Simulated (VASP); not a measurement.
# ZnS (F-43m) in VASP: settings compared

ZnS is run at these levels: PBE, LDA; tasks: dielectric tensor, elastic constants, vibrations by perturbation theory.

Program: VASP 6.6.1. These are calculated values, not measurements. Logs are shortened: lines on timing, memory, paths and dates and some standing lists are left out, and cuts for length are marked.

## (1) The cell of the first run

It takes space group F-43m (No. 216, cubic). The conventional cell has a = 5.404 Å, b = 5.404 Å, c = 5.404 Å, α = 90.00°, β = 90.00°, γ = 90.00°. Zn (site symmetry -43m) has 4 S at 2.34 Å within 3.1 Å. S (site symmetry -43m) has 4 Zn at 2.34 Å within 3.1 Å.

## (2) Dielectric tensor, PBE

INCAR reads:

```
SYSTEM = ZnS
PREC = Accurate
ENCUT = 520
EDIFF = 1E-8
ISMEAR = 0
SIGMA = 0.01
LREAL = .FALSE.
LASPH = .TRUE.
NELM = 60
ALGO = Normal
ISIF = 2
LWAVE = .FALSE.
LCHARG = .FALSE.
GGA = PE
LEPSILON = .TRUE.
```

KPOINTS reads:

```
regular mesh
0
G
  9 9 9
  0 0 0
```

POSCAR reads:

```
ZnS
1.0
    0.0000000000      2.7020000000      2.7020000000
    2.7020000000      0.0000000000      2.7020000000
    2.7020000000      2.7020000000      0.0000000000
Zn S
1 1
Direct
    0.7500000000      0.7500000000      0.7500000000
    0.0000000000      0.0000000000      0.0000000000
```

Potentials or basis: VASP PAW PBE potentials, release 64 (Zn, S).

Run with:

```console
cat potpaw_PBE.64/Zn/POTCAR potpaw_PBE.64/S/POTCAR > POTCAR
mpirun -np 1 vasp_std > vasp.out
```

OUTCAR:

```text
SYSTEM = ZnS
   PREC = Accurate
   ENCUT = 520
   EDIFF = 1E-8
   ISMEAR = 0
   LREAL = .FALSE.
   LASPH = .TRUE.
   NELM = 60
   ISIF = 2
   GGA = PE
   LEPSILON = .TRUE.

 ion  position               nearest neighbor table
   1  0.750  0.750  0.750-   2 2.34   2 2.34   2 2.34   2 2.34
   2  0.000  0.000  0.000-   1 2.34   1 2.34   1 2.34   1 2.34

  LATTYP: Found a face centered cubic cell.
 ALAT       =     5.4040000000

  Lattice vectors:

 A1 = (   0.0000000000,   2.7020000000,   2.7020000000)
 A2 = (   2.7020000000,   0.0000000000,   2.7020000000)
 A3 = (   2.7020000000,   2.7020000000,   0.0000000000)

Analysis of symmetry for initial positions (statically):
=====================================================================
 Subroutine PRICEL returns:
 Original cell was already a primitive cell.

 Routine SETGRP: Setting up the symmetry group for a
 face centered cubic supercell.

 Subroutine GETGRP returns: Found 24 space group operations
 (whereof 24 operations were pure point group operations)
 out of a pool of 48 trial point group operations.

The static configuration has the point symmetry T_d .

Analysis of symmetry for dynamics (positions and initial velocities):
=====================================================================
 Subroutine PRICEL returns:
 Original cell was already a primitive cell.

 Routine SETGRP: Setting up the symmetry group for a
 face centered cubic supercell.

 Subroutine GETGRP returns: Found 24 space group operations
 (whereof 24 operations were pure point group operations)
 out of a pool of 48 trial point group operations.

The dynamic configuration has the point symmetry T_d .

 Subroutine INISYM returns: Found 24 space group operations
 (whereof 24 operations are pure point group operations),
 and found     1 'primitive' translations

----------------------------------------------------------------------------------------

                                     Primitive cell

  volume of cell :      39.4535

  direct lattice vectors                    reciprocal lattice vectors
     0.000000000  2.702000000  2.702000000    -0.185048113  0.185048113  0.185048113
     2.702000000  0.000000000  2.702000000     0.185048113 -0.185048113  0.185048113
     2.702000000  2.702000000  0.000000000     0.185048113  0.185048113 -0.185048113

  length of vectors
     3.821205046  3.821205046  3.821205046     0.320512733  0.320512733  0.320512733

  position of ions in fractional coordinates (direct lattice)
     0.750000000  0.750000000  0.750000000
     0.000000000  0.000000000  0.000000000

  ion indices of the primitive-cell ions
   primitive index   ion index
                 1           1
                 2           2

----------------------------------------------------------------------------------------

 KPOINTS: regular mesh

Automatic generation of k-mesh.
 Grid dimensions read from file:
 generate k-points for:    9    9    9

 Generating k-lattice:

  Cartesian coordinates                     Fractional coordinates (reciprocal lattice)
    -0.020560901  0.020560901  0.020560901     0.111111111  0.000000000  0.000000000
     0.020560901 -0.020560901  0.020560901     0.000000000  0.111111111  0.000000000
     0.020560901  0.020560901 -0.020560901     0.000000000  0.000000000  0.111111111

  Length of vectors
     0.035612526  0.035612526  0.035612526
[... 79 lines left out ...]
   GGA     = PE    functional components
   LHFCALC =     F    Hartree Fock is set to
   AEXX    =    0.0000 exact exchange contribution
   IVDW    =     0    specifies the selected vdW correction
   LEPSILON=     T    determine dielectric tensor
   LRPA    =     F    only Hartree local field effects (RPA)
 non-spin polarized calculation
 Gauss-broadening in eV      SIGMA  =   0.01
  energy-cutoff  :      520.00
  volume of cell :       39.45
 maximum number of plane-waves:      1073
   NGX = 15   NGY = 15   NGZ = 15

--------------------------------------- Ionic step        1  -------------------------------------------

 number of electron      18.0000000 magnetization

 E-fermi :   2.2198     XC(G=0):  -9.6300

 val. band max:        2.1064983697   @ k =   0.0000   0.0000   0.0000
 cond. band min:       4.2212326803   @ k =   0.0000   0.0000   0.0000
 fundamental gap:      2.1147343106
 Fermi energy:         2.2198107851

 k-point     1 :       0.0000    0.0000    0.0000
  band No.  band energies     occupation
      1     -11.0337      2.00000
      2      -4.2319      2.00000
      3      -4.2319      2.00000
      4      -4.2319      2.00000
      5      -3.7336      2.00000
      6      -3.7336      2.00000
      7       2.1065      2.00000
      8       2.1065      2.00000
      9       2.1065      2.00000
     10       4.2212      0.00000
     11       8.5033      0.00000
     12       8.5033      0.00000
     13       8.5033      0.00000
[... 354 lines left out ...]
  band No.  band energies     occupation
      1      -9.8398      2.00000
      2      -4.2616      2.00000
      3      -3.9029      2.00000
      4      -3.9029      2.00000
      5      -3.6605      2.00000
      6      -3.5768      2.00000
      7      -2.2889      2.00000
      8      -0.0563      2.00000
      9      -0.0563      2.00000
     10       5.5746      0.00000
     11       6.2376      0.00000
     12      12.8294      0.00000
     13      13.6518      0.00000

 [... further k-points ...]

  FORCE on cell =-STRESS in cart. coord.  units (eV):
  Direction    XX          YY          ZZ          XY          YZ          ZX
  --------------------------------------------------------------------------------------
  -------------------------------------------------------------------------------------
  Total        0.4321254      0.4321254      0.4321254     -0.0000000     -0.0000000      0.0000000
  in kB       17.5482702     17.5482702     17.5482702     -0.0000000     -0.0000000      0.0000000
  external PRESSURE =      17.5482702 kB  Pullay stress =       0.0000000 kB

 VOLUME and BASIS-vectors are now :
 -----------------------------------------------------------------------------
  energy-cutoff  :      520.00
  volume of cell :       39.45
      direct lattice vectors                 reciprocal lattice vectors
     0.000000000  2.702000000  2.702000000    -0.185048113  0.185048113  0.185048113
     2.702000000  0.000000000  2.702000000     0.185048113 -0.185048113  0.185048113
     2.702000000  2.702000000  0.000000000     0.185048113  0.185048113 -0.185048113

 POSITION                                       TOTAL-FORCE (eV/Angst)
 -----------------------------------------------------------------------------------
      4.05300      4.05300      4.05300        -0.000000     -0.000000     -0.000000
      0.00000      0.00000      0.00000         0.000000      0.000000      0.000000
 -----------------------------------------------------------------------------------
    total drift:                                0.000001      0.000001      0.000001

  FREE ENERGIE OF THE ION-ELECTRON SYSTEM (eV)
  ---------------------------------------------------
  free  energy   TOTEN  =        -6.8472577275 eV

  energy  without entropy=       -6.8472577275  energy(sigma->0) =       -6.84725773

 HEAD OF MICROSCOPIC STATIC DIELECTRIC TENSOR (INDEPENDENT PARTICLE, excluding Hartree and local field effects)
 ------------------------------------------------------
           6.337481    -0.000000     0.000000
           0.000000     6.337481    -0.000000
          -0.000000    -0.000000     6.337481
 ------------------------------------------------------

 Free energy of the ion-electron system (eV)
  ---------------------------------------------------
  ---------------------------------------------------
  free energy    TOTEN  =        -0.58447076 eV

  energy without entropy =       -0.58447076

------------------------ aborting loop because EDIFF is reached ----------------------------------------

--------------------------------------- Ionic step        2  -------------------------------------------

------------------------ aborting loop because EDIFF is reached ----------------------------------------

--------------------------------------- Ionic step        3  -------------------------------------------

 Free energy of the ion-electron system (eV)
  ---------------------------------------------------
  ---------------------------------------------------
  free energy    TOTEN  =        -0.58447073 eV

  energy without entropy =       -0.58447073

------------------------ aborting loop because EDIFF is reached ----------------------------------------

 PIEZOELECTRIC TENSOR FIELD DIRECTION 3  (e Angst)
 -----------------------------------------------------------------------------
    -0.00087 -1.65811  0.00000           ( -0.00000  0.02145  0.00000)
    -1.65811 -0.00087  0.00000           (  0.02145 -0.00000  0.00000)
     0.00000  0.00000  0.00008           (  0.00000  0.00000 -0.00000)

 PIEZOELECTRIC TENSOR FIELD DIRECTION 3  (C/m^2)
 -----------------------------------------------------------------------------
    -0.00035 -0.67334  0.00000
    -0.67334 -0.00035  0.00000
     0.00000  0.00000  0.00003

 MACROSCOPIC STATIC DIELECTRIC TENSOR (including local field effects in DFT)
 ------------------------------------------------------
           5.951715    -0.000000     0.000000
           0.000000     5.951715    -0.000000
          -0.000000    -0.000000     5.951715
 ------------------------------------------------------

 PIEZOELECTRIC TENSOR (including local field effects)  for field in x, y, z        (e  Angst)
          XX          YY          ZZ          XY          YZ          ZX
  --------------------------------------------------------------------------------
  x    -0.00000     0.00000     0.00000     0.00000    -1.67346    -0.00000
  y     0.00000     0.00000    -0.00000     0.00000     0.00000    -1.67346
  z     0.00000     0.00000     0.00000    -1.67346     0.00000     0.00000

 PIEZOELECTRIC TENSOR (including local field effects)  for field in x, y, z        (C/m^2)
          XX          YY          ZZ          XY          YZ          ZX
  --------------------------------------------------------------------------------
  x    -0.00000     0.00000     0.00000     0.00000    -0.67958    -0.00000
  y     0.00000     0.00000    -0.00000     0.00000     0.00000    -0.67958
  z     0.00000     0.00000     0.00000    -0.67958     0.00000     0.00000

 BORN EFFECTIVE CHARGES (including local field effects) (in |e|, cummulative output)
 ---------------------------------------------------------------------------------
 ion    1
    1     2.01007     0.00000     0.00000
    2     0.00000     2.01007     0.00000
    3     0.00000     0.00000     2.01007
 ion    2
    1    -2.01007     0.00000     0.00000
    2     0.00000    -2.01007     0.00000
    3     0.00000     0.00000    -2.01007
```

It took 4.6 min on 1 thread of Intel Xeon Platinum 8259CL at 2.50GHz (Skylake/Cascade Lake), shared host; peak memory 0.3 GiB.

What came out:

```yaml
Band_gap_on_the_k_mesh: 2.11 eV, direct
Electronic_dielectric_tensor_diagonal: 5.95
Born_charges_mean_of_the_diagonal: Zn +2.01; S -2.01 e
```

Levels at points of the mesh, in eV from the valence-band top:
| k point | band 7 | band 8 | band 9 | band 10 | band 11 | band 12 |
| --- | --- | --- | --- | --- | --- | --- |
| (0.00, 0.00, 0.00) | 0.00 | 0.00 | 0.00 | 2.11 | 6.40 | 6.40 |

Electronic dielectric tensor:
```
5.95 0.00 0.00
0.00 5.95 0.00
0.00 0.00 5.95
```

Born effective charge tensors (e):
atom 1, Zn
```
2.01 0.00 0.00
0.00 2.01 0.00
0.00 0.00 2.01
```
atom 2, S
```
-2.01  0.00  0.00
 0.00 -2.01  0.00
 0.00  0.00 -2.01
```

## (3) Elastic constants, PBE

INCAR reads:

```
SYSTEM = ZnS
PREC = Accurate
ENCUT = 600
EDIFF = 1E-8
ISMEAR = 0
SIGMA = 0.01
LREAL = .False.
LASPH = .True.
NELM = 100
ALGO = Normal
ISIF = 3
LWAVE = .False.
LCHARG = .False.
GGA = PE
NBANDS = 16
IBRION = 6
NFREE = 2
POTIM = 0.015
NSW = 1
```

KPOINTS reads:

```
Automatic mesh
0
Gamma
  7 7 7
  0 0 0
```

POSCAR is that of step 2.

Potentials or basis: VASP PAW PBE potentials, release 64 (Zn, S).

Run with:

```console
cat potpaw_PBE.64/Zn/POTCAR potpaw_PBE.64/S/POTCAR > POTCAR
mpirun -np 1 vasp_std > vasp.out
```

It took 8.8 min on 1 thread of Intel Xeon Platinum 8259CL at 2.50GHz (Skylake/Cascade Lake), shared host; peak memory 0.28 GiB.

Results (log left out):

```
Elastic constants C11, C12, C44                         : 104, 64, 47 GPa
Voigt bulk modulus                                      : 77 GPa
Highest phonon frequency at Γ, LO-TO splitting left out : 271 cm⁻¹
```

Phonon frequencies in cm⁻¹ (negative: imaginary):
```
              q point        frequencies
(0.000, 0.000, 0.000)  0 0 0 271 271 271
```

Elastic tensor in Voigt notation (GPa, in the Cartesian axes of the cell as first typed):
```
104  64  64   0   0   0
 64 104  64   0   0   0
 64  64 104   0   0   0
  0   0   0  47   0   0
  0   0   0   0  47   0
  0   0   0   0   0  47
```

Clamped-ion elastic tensor (GPa):
```
104  64  64   0   0   0
 64 104  64   0   0   0
 64  64 104   0   0   0
  0   0   0  70   0   0
  0   0   0   0  70   0
  0   0   0   0   0  70
```

Note on the elastic constants: the cell is under a pressure of 1.8 GPa, the mean of the first three numbers on the first "in kB" line of OUTCAR. That line isn't among those quoted here. With IBRION = 6, VASP's tables follow a convention in which the nine constants of the upper-left block (C11, C12, …, C33) lack the cell's pressure, while stability, moduli and sound speeds follow from the slopes of stress against strain, which include it. So 1.8 GPa was added to those nine, and the others, such as C44, are unchanged. That makes C11 104 GPa in place of 102, and the Voigt bulk modulus 77 GPa in place of 75.

Caveat: the cell is under stress, which shifts elastic constants.

[end of part 1 of 2]
